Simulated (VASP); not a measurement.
Input of a VASP 6.6.1 run:

The input INCAR:

```
SYSTEM = Cs3Se2IO8
PREC     = Accurate       ! precision mode
ENCUT    = 600            ! plane-wave cutoff, eV
EDIFF    = 1E-6           ! SCF threshold, eV
ISMEAR   = -1             ! smearing method
SIGMA    = 0.1            ! smearing width, eV
LREAL    = .FALSE.        ! projectors in reciprocal space
LASPH    = .TRUE.         ! aspherical terms in the spheres
NELM     = 120            ! most SCF steps
ALGO     = Normal         ! electronic algorithm
ISIF     = 2              ! what is computed and relaxed
LWAVE    = .FALSE.        ! write WAVECAR
LCHARG   = .FALSE.        ! write CHGCAR
GGA      = RE             ! functional
NELECT   = 96.0         
NBANDS   = 60             ! bands
GGA_COMPAT= .FALSE.
```

KPOINTS

```
Automatic mesh
0
Gamma
  3 3 3
  0.5 0.5 0
```

Contents of POSCAR:

```
Cs3Se2IO8
1.0
    6.3986140000     -0.0284270000     -0.0174540000
   -3.2239250000      5.5193040000     -0.0048190000
   -0.0223190000     -0.0200010000      8.0868590000
Se Cs I O
2 3 1 8
Direct
    0.3290770000      0.6786710000      0.2758400000
    0.6779530000      0.3556150000      0.7338790000
    0.3235610000      0.6732110000      0.8209770000
    0.6581390000      0.3512730000      0.1665900000
    0.0241800000      0.0037280000      0.4891260000
    0.0107380000      0.0245920000      0.0069290000
    0.3121350000      0.6785200000      0.4800780000
    0.6698500000      0.3413580000      0.5326780000
    0.2250170000      0.3833220000      0.2069520000
    0.6278190000      0.8173990000      0.2134900000
    0.1491680000      0.7807230000      0.2026600000
    0.3657880000      0.1979280000      0.8073310000
    0.8166200000      0.6385230000      0.8191480000
    0.8140050000      0.1634870000      0.8114940000
```

Potentials or basis: VASP PAW PBE potentials, release 64 (Se, Cs_sv, I, O).

The run is started by

```bash
$ cat potpaw_PBE.64/Se/POTCAR potpaw_PBE.64/Cs_sv/POTCAR potpaw_PBE.64/I/POTCAR potpaw_PBE.64/O/POTCAR > POTCAR
$ mpirun -np 1 vasp_std > vasp.out
```

Question: Predict the largest force.

Answer: 4.301 eV/Å.

Forces in eV/Å, atoms in the order of the input:
```
Se   1.707 -1.748 -0.134
Se   0.056 -3.579  2.384
Cs   0.171  0.067  0.515
Cs   0.231 -0.274 -0.178
Cs  -0.186  0.117  0.346
I   -0.283 -0.489  0.008
O   -0.152  0.209  1.863
O   -0.183  0.477 -3.626
O   -0.802  1.308  0.927
O   -1.151  0.603  0.373
O    0.434  0.225 -0.145
O    1.752  1.219 -1.075
O    0.124  0.239 -0.511
O   -1.718  1.626 -0.746
```

Caveat: the cell carries a net charge on a neutralising background, which shifts energy and pressure; the PAW data sets were made with another functional, which shifts forces and pressure a little.

Run time: the revPBE single point behind this (14 atoms in its input) took 9.9 min on one MPI rank of Intel Xeon Platinum 8259CL (Skylake/Cascade Lake). The host was shared, so the time is rough.
